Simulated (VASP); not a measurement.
# Al (I4/mmm) in VASP: a series of runs, part 2 of 2

VASP 6.6.1.

**3. Single point, PBEsol (strain -0.040 along x and y, +0.040 along z)**

Contents of INCAR:

```
SYSTEM = Al
PREC = Accurate
ENCUT = 500
EDIFF = 1E-6
ISMEAR = 0
SIGMA = 0.15
LREAL = .FALSE.
LASPH = .TRUE.
NELM = 120
ALGO = Normal
ISIF = 2
LWAVE = .FALSE.
LCHARG = .FALSE.
GGA = PS
NBANDS = 8
GGA_COMPAT = .FALSE.
```

Contents of KPOINTS:

```
Automatic mesh
0
G
  20 20 20
  0 0 0
```

Contents of POSCAR:

```
Al
1.0
    0.0000000000      1.9430208000      2.1049392000
    1.9430208000      0.0000000000      2.1049392000
    1.9430208000      1.9430208000      0.0000000000
Al
1
Direct
    0.0000000000      0.0000000000      0.0000000000
```

Potentials or basis: VASP PAW PBE potentials, release 64 (Al).

Started as:

```
$ cat potpaw_PBE.64/Al/POTCAR > POTCAR
$ mpirun -np 1 vasp_std > vasp.out
```

OUTCAR:

```text
SYSTEM = Al
   PREC = Accurate
   ENCUT = 500
   EDIFF = 1E-6
   ISMEAR = 0
   LREAL = .FALSE.
   LASPH = .TRUE.
   NELM = 120
   ISIF = 2
   GGA = PS

 ion  position               nearest neighbor table
   1  0.000  0.000  0.000-

  LATTYP: Found a body centered tetragonal cell.
 ALAT       =     2.7478463673
 C/A-ratio  =     1.5320646926

  Lattice vectors:

 A1 = (  -1.9430208000,   0.0000000000,   2.1049392000)
 A2 = (   1.9430208000,   0.0000000000,   2.1049392000)
 A3 = (   0.0000000000,   1.9430208000,  -2.1049392000)

Analysis of symmetry for initial positions (statically):
=====================================================================
 Subroutine PRICEL returns:
 Original cell was already a primitive cell.

 Routine SETGRP: Setting up the symmetry group for a
 body centered tetragonal supercell.

 Subroutine GETGRP returns: Found 16 space group operations
 (whereof 16 operations were pure point group operations)
 out of a pool of 16 trial point group operations.

The static configuration has the point symmetry D_4h.

Analysis of symmetry for dynamics (positions and initial velocities):
=====================================================================
 Subroutine PRICEL returns:
 Original cell was already a primitive cell.

 Routine SETGRP: Setting up the symmetry group for a
 body centered tetragonal supercell.

 Subroutine GETGRP returns: Found 16 space group operations
 (whereof 16 operations were pure point group operations)
 out of a pool of 16 trial point group operations.

The dynamic configuration has the point symmetry D_4h.

 Subroutine INISYM returns: Found 16 space group operations
 (whereof 16 operations are pure point group operations),
 and found     1 'primitive' translations

----------------------------------------------------------------------------------------

                                     Primitive cell

[... 110 lines left out ...]
  Fermi-wavevector in a.u.,A,eV,Ry     =   0.939090  1.774622 11.998836  0.881890
  Thomas-Fermi vector in A             =   2.066367
   LORBIT       =      0    0 simple, 1 ext, 2 COOP (PROOUT), +10 PAW based schemes
   GGA     = PS    functional components
   LHFCALC =     F    Hartree Fock is set to
   AEXX    =    0.0000 exact exchange contribution
   IVDW    =     0    specifies the selected vdW correction
   LEPSILON=     F    determine dielectric tensor
   LRPA    =     F    only Hartree local field effects (RPA)
 non-spin polarized calculation
 Gauss-broadening in eV      SIGMA  =   0.15
  energy-cutoff  :      500.00
  volume of cell :       15.89
 maximum number of plane-waves:       415
 NGX is ok and might be reduce to    24

 number of electron       3.0000000 magnetization

 Free energy of the ion-electron system (eV)
  ---------------------------------------------------
  ext. energy  EPLUGINS =         0.00000000
  ---------------------------------------------------
  free energy    TOTEN  =        -4.07878553 eV

  energy without entropy =       -4.07409802  energy(sigma->0) =       -4.07644178

 E-fermi :   8.3126     XC(G=0): -10.3938

 val. band max:        8.3113089303   @ k =  -0.4500   0.4000   0.1000
 cond. band min:       8.3142440083   @ k =  -0.2500   0.2500   0.1000
 fundamental gap:      0.0029350780
 Fermi energy:         8.3125776386

 k-point     1 :       0.0000    0.0000    0.0000
  band No.  band energies     occupation
      1      -3.0454      2.00000
      2      20.6174      0.00000
      3      21.5355      0.00000
      4      21.5355      0.00000
      5      22.8945      0.00000
      6      22.8945      0.00000
      7      23.0985      0.00000
      8      25.2051      0.00000
[... 243 lines left out ...]
 k-point    24 :      -0.3500    0.0500    0.0000
  band No.  band energies     occupation
      1       0.7866      2.00000
      2       7.7044      2.00000
      3      16.8259      0.00000
      4      21.2401      0.00000
      5      21.4299      0.00000
      6      21.7640      0.00000
      7      24.1101      0.00000
      8      25.5842      0.00000

 [... further k-points ...]

------------------------ aborting loop because EDIFF is reached ----------------------------------------

  FORCE on cell =-STRESS in cart. coord.  units (eV):
  Direction    XX          YY          ZZ          XY          YZ          ZX
  --------------------------------------------------------------------------------------
  -------------------------------------------------------------------------------------
  Total        0.4062122      0.4062122     -0.1894866      0.0000000      0.0000000     -0.0000000
  in kB       40.9486076     40.9486076    -19.1013779      0.0000000      0.0000000     -0.0000000
  external PRESSURE =      20.9319457 kB  Pullay stress =       0.0000000 kB

 VOLUME and BASIS-vectors are now :
 -----------------------------------------------------------------------------
  energy-cutoff  :      500.00
  volume of cell :       15.89
      direct lattice vectors                 reciprocal lattice vectors
     0.000000000  1.943020800  2.104939200    -0.257331265  0.257331265  0.237536552
     1.943020800  0.000000000  2.104939200     0.257331265 -0.257331265  0.237536552
     1.943020800  1.943020800  0.000000000     0.257331265  0.257331265 -0.237536552

 POSITION                                       TOTAL-FORCE (eV/Angst)
 -----------------------------------------------------------------------------------
      0.00000      0.00000      0.00000        -0.000000      0.000000      0.000000
 -----------------------------------------------------------------------------------
    total drift:                                0.000000      0.000000     -0.000000

  FREE ENERGIE OF THE ION-ELECTRON SYSTEM (eV)
  ---------------------------------------------------
  free  energy   TOTEN  =        -4.0787855275 eV

  energy  without entropy=       -4.0740980230  energy(sigma->0) =       -4.07644178
```

OSZICAR:

```text
N       E                     dE             d eps       ncg     rms          rms(c)
DAV:   1    -0.267365741091E+01   -0.26737E+01   -0.86617E+02 10320   0.198E+02
DAV:   2    -0.410034852208E+01   -0.14267E+01   -0.13825E+01 14352   0.188E+01
DAV:   3    -0.410742219523E+01   -0.70737E-02   -0.70698E-02 13272   0.147E+00
DAV:   4    -0.410743844466E+01   -0.16249E-04   -0.16249E-04 15784   0.601E-02
DAV:   5    -0.410743848384E+01   -0.39179E-07   -0.38653E-07 13584   0.163E-03    0.146E+00
DAV:   6    -0.409033610927E+01    0.17102E-01   -0.20085E-03 13344   0.186E-01    0.826E-01
DAV:   7    -0.407880245050E+01    0.11534E-01   -0.54976E-03 13120   0.298E-01    0.176E-01
DAV:   8    -0.407878617822E+01    0.16272E-04   -0.21209E-05 15200   0.310E-02    0.145E-02
DAV:   9    -0.407878552747E+01    0.65074E-06   -0.30031E-07 14120   0.256E-03
   1 F= -.40787855E+01 E0= -.40764418E+01  d E =-.468750E-02
```

Run time: 42 s. Hardware: 1 thread of Intel Xeon (Emerald Rapids), shared host; peak memory 0.18 GiB.

Results:

```yaml
Free_energy: -4.0788 eV
Pressure: 2.1 GPa
Band_gap_on_the_k_mesh: zero (an odd number of electrons rules out a gap without spin polarisation)
```

Caveat: the cell differs from its parent crystal (strain -0.040 along x and y, +0.040 along z); the stress differs along the axes, from -2 to 4 GPa; the PAW data sets were made with another functional, which shifts forces and pressure a little.

**4. Single point, PBEsol (strain -0.040 along x and y, +0.000 along z)**

Contents of INCAR:

```
PREC = Accurate
ENCUT = 500
EDIFF = 1E-6
ISMEAR = 0
SIGMA = 0.15
LREAL = F
LASPH = T
NELM = 120
ALGO = Normal
ISIF = 2
LWAVE = F
LCHARG = F
GGA = PS
NBANDS = 8
GGA_COMPAT = F
```

Contents of KPOINTS:

```
Automatic mesh
0
Gamma
  20 20 20
```

Contents of POSCAR:

```
Al
1.0
    0.0000000000      1.9430208000      2.0239800000
    1.9430208000      0.0000000000      2.0239800000
    1.9430208000      1.9430208000      0.0000000000
Al
1
Direct
    0.0000000000      0.0000000000      0.0000000000
```

Started as:

```
$ cat potpaw_PBE.64/Al/POTCAR > POTCAR
$ mpirun -np 1 vasp_std > vasp.out
```

Run time: 36 s. Hardware: 1 thread of Intel Xeon 8481C, shared host; peak memory 0.17 GiB.

It converged, with:

```yaml
Free_energy: -4.0762 eV
Pressure: 5.5 GPa
Band_gap_on_the_k_mesh: zero (an odd number of electrons rules out a gap without spin polarisation)
```

Stress tensor (GPa, compression positive):
```
6.56 0.00 0.00
0.00 6.56 0.00
0.00 0.00 3.44
```

Levels at points of the mesh, in eV from the Fermi level:
| k point | band 1 | band 2 | band 3 | band 4 | band 5 | band 6 |
| --- | --- | --- | --- | --- | --- | --- |
| (0.00, 0.00, 0.00) | -11.69 | 12.71 | 13.19 | 13.19 | 15.07 | 15.07 |
| (0.50, 0.00, 0.00) | -4.92 | -4.50 | 11.25 | 11.57 | 12.27 | 12.77 |
| (0.50, 0.50, 0.00) | -3.53 | -2.22 | 5.58 | 6.48 | 6.48 | 10.30 |
| (0.50, 0.00, 0.50) | -2.91 | -1.37 | 5.11 | 5.55 | 5.83 | 9.54 |

Caveat: the cell differs from its parent crystal (strain -0.040 along x and y, +0.000 along z); the cell stands under pressure; the PAW data sets were made with another functional, which shifts forces and pressure a little.

**5. Single point, PBEsol (strain -0.040 along x and y, -0.080 along z)**

Contents of INCAR:

```
SYSTEM = Al
  PREC = Accurate
  ENCUT = 500
  EDIFF = 1E-6
  ISMEAR = 0
  SIGMA = 0.15
  LREAL = .False.
  LASPH = .True.
  NELM = 120
  ALGO = Normal
  ISIF = 2
  LWAVE = .False.
  LCHARG = .True.
  GGA = PS
  LELF = .True.
  LVHAR = .True.
  NBANDS = 8
  GGA_COMPAT = .False.
```

Contents of KPOINTS:

```
regular mesh
0
Gamma
  20 20 20
  0 0 0
```

Contents of POSCAR:

```
Al
1.0
    0.0000000000      1.9430208000      1.8620616000
    1.9430208000      0.0000000000      1.8620616000
    1.9430208000      1.9430208000      0.0000000000
Al
1
Direct
    0.0000000000      0.0000000000      0.0000000000
```

Started as:

```
$ cat potpaw_PBE.64/Al/POTCAR > POTCAR
$ mpirun -np 1 vasp_std > vasp.out
```

Wall time 30 s (1 thread of Intel Xeon 8481C, shared host); peak memory 0.17 GiB.

The run converged. Its results:

```
Free energy            : -3.9968 eV
Pressure               : 16.1 GPa
Band gap on the k mesh : zero (an odd number of electrons rules out a gap without spin polarisation)
```

Stress tensor (GPa, compression positive):
```
14.59  0.00  0.00
 0.00 14.59  0.00
 0.00  0.00 19.01
```

Levels at points of the mesh, in eV from the Fermi level:
```csv
k point,band 1,band 2,band 3,band 4,band 5,band 6
"(0.00, 0.00, 0.00)",-12.28,13.38,13.38,13.87,16.22,16.38
"(0.50, 0.00, 0.00)",-5.24,-4.60,11.68,12.64,12.68,13.59
"(0.50, 0.50, 0.00)",-2.81,-1.08,4.92,5.82,5.82,10.23
"(0.50, 0.00, 0.50)",-3.53,-1.98,5.49,6.57,6.85,11.00
```

Caveat: the cell differs from its parent crystal (strain -0.040 along x and y, -0.080 along z); the cell stands under pressure; the PAW data sets were made with another functional, which shifts forces and pressure a little.

**6. Overview**

| cell | gap on the mesh (eV) | pressure (GPa) |
| --- | --- | --- |
| a = 2.920, b = 2.920, c = 2.977 Å, angles 59.4, 59.4, 61.3°, 1 atom | none | -6.6 |
| a = 2.865, b = 2.865, c = 2.748 Å, angles 61.3, 61.3, 57.3°, 1 atom | none | 2.1 |
| a = 2.806, b = 2.806, c = 2.748 Å, angles 60.7, 60.7, 58.6°, 1 atom | none | 5.5 |
| a = 2.691, b = 2.691, c = 2.748 Å, angles 59.3, 59.3, 61.4°, 1 atom | none | 16.1 |

Alike in all rows: task single point; level PBEsol; potentials or basis VASP PAW PBE potentials, release 64 (Al); no spin polarisation; k mesh 20 × 20 × 20; cutoff (eV) 500; smearing gaussian 0.15 eV.

Caveats: the PAW data sets were made with another functional, which shifts forces and pressure a little; the cell stands under pressure (at least some runs); the cell stands under tension (at least some runs); the stress differs along the axes, from -2 to 4 GPa (at least some runs).

Absolute energies hang on the potentials; compare differences alone.
